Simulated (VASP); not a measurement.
Write the native input for VASP 6.6.1 that does the following.

- Task: single point
- Functional: PBEsol
- Potentials or basis: VASP PAW PBE potentials, release 64 (Ta_pv, C)
- Cutoff: 600 eV
- k mesh: 10 × 10 × 10
- Occupations: fermi-dirac, width 0.05 eV
- Spin: no spin polarisation
- Dipole correction: no
- Further INCAR settings: ALGO = Normal; EDIFF = 1e-06; NBANDS = 14

The structure of TaC lies in POSCAR:

```
TaC
1.0
    0.0000000000      2.2665993042      2.2665993042
    2.2665993042      0.0000000000      2.2665993042
    2.2665993042      2.2665993042      0.0000000000
Ta C
1 1
Direct
    0.0000000000      0.0000000000      0.0000000000
    0.5000000000      0.5000000000      0.5000000000
```

These files were run (other wordings do the same):

INCAR

```
  PREC = Accurate
  ENCUT = 600
  EDIFF = 1E-6
  ISMEAR = -1
  SIGMA = 0.05
  LREAL = F
  LASPH = T
  NELM = 120
  ALGO = Normal
  ISIF = 2
  LWAVE = F
  LCHARG = F
  GGA = PS
  NBANDS = 14
  GGA_COMPAT = F
```

KPOINTS

```
regular mesh
0
Gamma
  10 10 10
```

Potentials or basis: VASP PAW PBE potentials, release 64 (Ta_pv, C).

The run is started by

```console
$ cat potpaw_PBE.64/Ta_pv/POTCAR potpaw_PBE.64/C/POTCAR > POTCAR
$ mpirun -np 1 vasp_std > vasp.out
```

Results of the run:

The pressure is -18.4 GPa and the band gap on the k mesh is zero (an odd number of electrons rules out a gap without spin polarisation).

Caveat: the cell stands under tension; the PAW data sets were made with another functional, which shifts forces and pressure a little; spin-orbit coupling is left out, which moves the levels of the heavy elements; an odd number of electrons without spin polarisation forces a metal; a magnetic or distorted state may lie lower.

Wall time 31 s on 1 thread of AMD EPYC 7R13 Processor (Zen 3), with other jobs on the host, peak memory 0.14 GiB.
